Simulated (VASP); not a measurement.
**Ir3C: single point with LDA**

System: Ir3C, a slab with vacuum.

```
Ir C
1.0
     2.69465    0.00000    0.00000
    -1.34733    2.33364    0.00000
     0.00000    0.00000   21.27695
Ir C
3 1
Direct
  0.66667 0.33333 0.18800
  0.33333 0.66667 0.28850
  0.00000 0.00000 0.38901
  0.44444 0.55556 0.45904
```

```yaml
Program: VASP 6.6.1
Task: single point
Functional: LDA
Potentials_or_basis: VASP PAW LDA potentials, release 64 (Ir, C)
Cutoff: 520 eV
k_mesh: 12 × 12 × 1
Occupations: gaussian, width 0.1 eV
Spin: collinear spin
Starting_moments: "[0.0, 0.0, 0.0, 2.0] μB"
```

```
Largest force                                         : 2.928 eV/Å
Net moment                                            : 0.00 μB per cell
Valence electrons inside the program's atomic spheres : Ir 8.27, 8.60, 8.82; C 2.15
```

Forces on the atoms (eV/Å):
```
Ir   0.011 -0.006 -0.439
Ir  -0.256  0.148 -1.460
Ir   1.067 -0.616  2.657
C   -0.821  0.474 -0.757
```

Levels at points of the mesh, in eV from the Fermi level:
Spin up:
```csv
k point,band 13,band 14,band 15,band 16,band 17,band 18
"(0.00, 0.00, 0.00)",-2.78,-1.71,-1.00,-0.88,-0.86,-0.05
"(0.50, 0.00, 0.00)",0.03,0.30,0.49,1.03,1.22,1.60
"(0.50, 0.50, 0.00)",-0.10,0.40,0.56,1.05,1.51,1.59
```
Spin down:
```
           k point  band 11  band 12  band 13  band 14  band 15  band 16  band 17  band 18  band 19  band 20
(0.00, 0.00, 0.00)    -3.37    -3.32    -2.78    -1.71    -1.00    -0.88    -0.86    -0.05     0.45     0.56
(0.50, 0.00, 0.00)    -2.07    -1.13     0.03     0.30     0.49     1.03     1.22     1.60     2.46     3.09
(0.50, 0.50, 0.00)    -2.51    -0.31    -0.10     0.40     0.56     1.05     1.51     1.59     2.80     3.52
```

It took 4.1 min on 1 thread of Intel(R) Xeon(R) 6975P-C (Granite Rapids), on a shared host, peak memory 0.37 GiB.

Caveat: spin-orbit coupling is left out, which moves the levels of the heavy elements.
